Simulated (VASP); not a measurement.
## Mg2CdO3: relaxation of cell and atoms with PBE

The system is Mg2CdO3.

```
Mg Cd O
1.0
     4.21867    0.00000    0.00000
     0.00000    4.21867    0.00000
     0.00000    0.00000    4.63607
Mg Cd O
2 1 3
Direct
  0.50000 0.00000 0.43162
  0.00000 0.50000 0.43162
  0.00000 0.00000 0.07399
  0.00000 0.00000 0.44838
  0.50000 0.00000 0.81253
  0.00000 0.50000 0.81253
```

The cell was generated, and may not be a known phase.

| Quantity | Value |
| --- | --- |
| Program | VASP 6.6.1 |
| Task | relaxation of cell and atoms |
| Functional | PBE |
| Potentials or basis | VASP PAW PBE potentials, release 64 (Mg, Cd, O) |
| Cutoff | 600 eV |
| k mesh | 3 × 3 × 3 |
| Occupations | gaussian, width 0.15 eV |
| Spin | no spin polarisation |
| Dipole correction | no |
| Further INCAR settings | ALGO = Normal; EDIFF = 1e-07; IBRION = 2; EDIFFG = -0.08; NSW = 36; ISIF = 3 |

```yaml
Relaxed_volume: 15.69 Å³/atom
Relaxed_cell: a = 4.820 Å, b = 4.820 Å, c = 4.051 Å, α = 90.00°, β = 90.00°, γ = 90.00°
Space_group_after_relaxing_to_0.1_Å: P4/mmm (No. 123)
Energy_gained_by_relaxing: 996.6 meV/atom
Ionic_steps: 28
Pressure_after_relaxing: -0.1 GPa
Largest_force_after_relaxing: 0.055 eV/Å
Band_gap_on_the_k_mesh: zero (bands 17 and 18 overlap by 0.20 eV)
```

Forces on the atoms (eV/Å):
```
Mg   0.000  0.000 -0.025
Mg   0.000  0.000 -0.025
Cd   0.000  0.000  0.055
O    0.000  0.000  0.033
O    0.000  0.000 -0.019
O    0.000  0.000 -0.019
```

Stress tensor (GPa, compression positive):
```
-0.15  0.00  0.00
 0.00 -0.15  0.00
 0.00  0.00 -0.01
```

The path:
```
step  energy change (eV)  largest force (eV/Å)  pressure (GPa)  volume (Å³)
   1              0.0000               17.0661           22.42        82.51
   2             -0.7561                8.2211           -3.06       107.09
   3             -3.0687                3.4638           -3.19        92.42
   4             -3.1046                3.3828           -2.83        91.80
   5             -3.1605                2.8233           -0.38        88.93
   6             -3.1671                3.0082           -1.13        89.65
   7             -4.1288                2.2834            0.59        89.68
   8             -4.7004                2.8208            6.30        89.35
   9             -5.0929                1.6996            1.19        91.90
  10             -5.1949                1.2043           -3.15        94.75
  11             -5.1980                1.1997           -2.63        94.36
  12             -5.3541                1.1893           -2.00        93.28
  13             -5.6899                2.1165            1.75        89.95
  14             -3.8231               11.7593           27.85        83.01
  15             -5.6783                2.0622            2.73        89.56
  16             -5.4805                5.1497           10.88        86.33
  17             -5.6920                2.4508            3.94        88.93
  18             -5.8009                1.9319            3.86        89.04
  19             -5.8813                0.4963            5.28        89.31
  20             -5.8957                0.8419            4.55        89.23
  21             -5.8964                0.7367            4.66        89.25
  22             -5.9351                0.3850            2.70        90.55
  23             -5.9526                0.5844            0.21        92.41
  24             -5.9527                0.5620            0.37        92.29
  25             -5.9596                0.3180            0.14        92.63
  26             -5.9666                0.6097           -0.36        93.47
  27             -5.9721                0.4698           -0.31        93.64
  28             -5.9798                0.0546           -0.10        94.13
```

Final structure:
```xyz
6
Lattice="4.8200 0.0000 0.0000 0.0000 4.8200 0.0000 0.0000 0.0000 4.0514" Properties=species:S:1:pos:R:3 pbc="T T T"
Mg    2.4100    4.8200    1.6989
Mg    0.0000    2.4100    1.6989
Cd    0.0000    0.0000    3.7139
O     0.0000    0.0000    1.6885
O     2.4100    4.8200    3.7244
O     0.0000    2.4100    3.7244
```

Levels at points of the mesh, in eV from the Fermi level:
```tsv
k point	band 13	band 14	band 15	band 16	band 17	band 18	band 19	band 20	band 21
(0.00, 0.00, 0.00)	-2.24	-1.66	-1.66	-1.00	-1.00	-0.34	4.00	6.33	6.53
```

Wall time 8.4 min on 1 thread of Intel(R) Xeon(R) Processor (Emerald Rapids), with other jobs on the host, peak memory 0.23 GiB.

Caveat: the k points lie up to 0.52 Å⁻¹ apart in the final cell; semilocal functionals underestimate gaps, and a narrow one can read as zero; the relaxation stopped at a loose force limit of 0.08 eV/Å, so its end isn't a converged minimum.
